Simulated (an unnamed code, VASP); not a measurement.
**Two plane-wave programs on SnSe**

POSCAR

```
SnSe
1.0
    4.2860948229      0.0000000000      0.0000000000
    0.0000000000      4.2860948229      0.0000000000
    0.0000000000      0.0000000000     10.9898489716
Sn Se
2 2
Direct
    0.5000000000      0.0000000000      0.3713940265
    0.0000000000      0.5000000000      0.6286059735
    0.5000000000      0.0000000000      0.6014389233
    0.0000000000      0.5000000000      0.3849121175
```

File INCAR.step1:

```
SYSTEM = SnSe
PREC = Accurate ; ENCUT = 520
ISMEAR = 0 ; SIGMA = 0.05
LREAL = .False. ; LASPH = .True.
NELM = 60 ; NBANDS = 28
GGA = PE ; ALGO = Normal
EDIFF = 1E-4 ; LWAVE = .True.
LCHARG = .False.
```

File INCAR.step2:

```
SYSTEM = SnSe
PREC = Accurate ; ENCUT = 520
EDIFF = 1E-7 ; ISMEAR = 0
SIGMA = 0.05 ; LREAL = .False.
LASPH = .True. ; NELM = 60
ALGO = Normal ; ISIF = 2
LWAVE = .False. ; LCHARG = .False.
METAGGA = R2SCAN ; LMIXTAU = .True.
NBANDS = 28 ; ISTART = 1
```

File KPOINTS:

```
Automatic mesh
0
Gamma
  6 6 4
  0 0 0
```

Input for the unnamed code:

```yaml
crystal:
  lattice:
    - [4.2860948229, 0.0, 0.0]
    - [0.0, 4.2860948229, 0.0]
    - [0.0, 0.0, 10.9898489716]
  atoms:
    - { symbol: Sn, position: [0.5, 0.0, 0.3713940265] }
    - { symbol: Sn, position: [0.0, 0.5, 0.6286059735] }
    - { symbol: Se, position: [0.5, 0.0, 0.6014389233] }
    - { symbol: Se, position: [0.0, 0.5, 0.3849121175] }
basis:
  ecutwfc: 500
kpoints:
  mp_grid: { grid: [6, 6, 4] }
hamiltonian:
  xc: r2scan
scf:
  occupations: { method: gaussian, width: 0.05 }
output:
  forces: true
  stress: true
  eigenvalues: true
```

Alike in both runs: task single point; functional r2SCAN; k mesh 6 × 6 × 4; occupations gaussian, width 0.05 eV; no spin polarisation.

|  | VASP | unnamed code |
| --- | --- | --- |
| version | VASP 6.6.1 | unnamed code |
| potentials or method | VASP PAW PBE potentials, release 64 (Sn_d, Se) | scalar-relativistic, plane waves, PAW |
| plane-wave cutoff (eV) | 520 | 500 |
| valence electrons in the cell | 40 | 60 |

VASP gave:

| Quantity | Value |
| --- | --- |
| gap on the k mesh at the Fermi level (eV) | 1.65 |
| least direct gap on the mesh (eV) | 1.65 |
| rms of the force components (eV/Å) | 0.519 |

**Question.** What did the unnamed code give for the same quantities?

**Answer.** gap on the k mesh at the Fermi level (eV): 1.66; least direct gap on the mesh (eV): 1.66; rms of the force components (eV/Å): 0.512.

VASP's potentials were made for PBE, not for r2SCAN. Atom by atom the forces differ by 0.010 eV/Å (rms over components). With one functional, cell and mesh, what is left measures potentials, basis and numerics. VASP's potentials hold 40 valence electrons a cell and the unnamed code's 60, so a difference there can come from the potentials and not from the codes.

Time and hardware:

|  | unnamed code | VASP |
| --- | --- | --- |
| wall time | 24 s | not given |
| run on | 1 thread | 1 core |
| processor | Intel Xeon Platinum 8488C (Sapphire Rapids) | Intel Xeon Platinum 8488C (Sapphire Rapids) |
| launch command | `dft run input.yaml --threads 1 --pin off --max-ram 2560MiB --backend cpu --events-out ev --progress --plain --runs-dir out` | `mpirun -np 1 vasp_std > vasp.out` |

Each time is that of a single run on a host shared with other jobs, which can slow it. A time includes anything else that the run computed. The unnamed code was a development build.
